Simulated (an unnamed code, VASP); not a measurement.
**One calculation of Li2Se, two programs**

```
CELL_PARAMETERS angstrom
0.00000 2.97604 2.97604
2.97604 0.00000 2.97604
2.97604 2.97604 0.00000
ATOMIC_POSITIONS crystal
Li 0.75000 0.75000 0.75000
Li 0.25000 0.25000 0.25000
Se 0.00000 0.00000 0.00000
```

Alike in both runs: task relaxation of the atoms; functional r2SCAN; k mesh 8 × 8 × 8; occupations fermi-dirac, width 0.03 eV; no spin polarisation.

|  | VASP | unnamed code |
| --- | --- | --- |
| version | VASP 6.6.1 | unnamed code |
| potentials or method | VASP PAW PBE potentials, release 64 (Li_sv, Se) | PAW with the unnamed code's default frozen-core files, scalar-relativistic |
| plane-wave cutoff (eV) | 720 | 500 |
| valence electrons in the cell | 12 | 22 |

|  | VASP | unnamed code | unnamed code less VASP |
| --- | --- | --- | --- |
| gap on the k mesh at the Fermi level, each at its own relaxed structure (eV) | 3.44 | 3.46 | +0.021 |

VASP's potentials were made for PBE, not for r2SCAN. VASP's potentials hold 12 valence electrons a cell and the unnamed code's 22, so a difference there can come from the potentials and not from the codes. The unnamed code's warnings: stress scf threshold loose.

Noted on VASP's run: the relaxation stopped at its first step, so nothing moved.

Cost of the runs:

- unnamed code: 10 s of wall time on 1 thread of an Arm Neoverse V1, started by `dft run input.yaml --threads 1 --pin off --max-ram 3072MiB --backend cpu --events-out ev --progress --plain --runs-dir out`.

Each time is that of a single run on a host shared with other jobs, which can slow it. The unnamed code's time covers its whole relaxation. The unnamed code was a development build. These times show the scale of the cost.
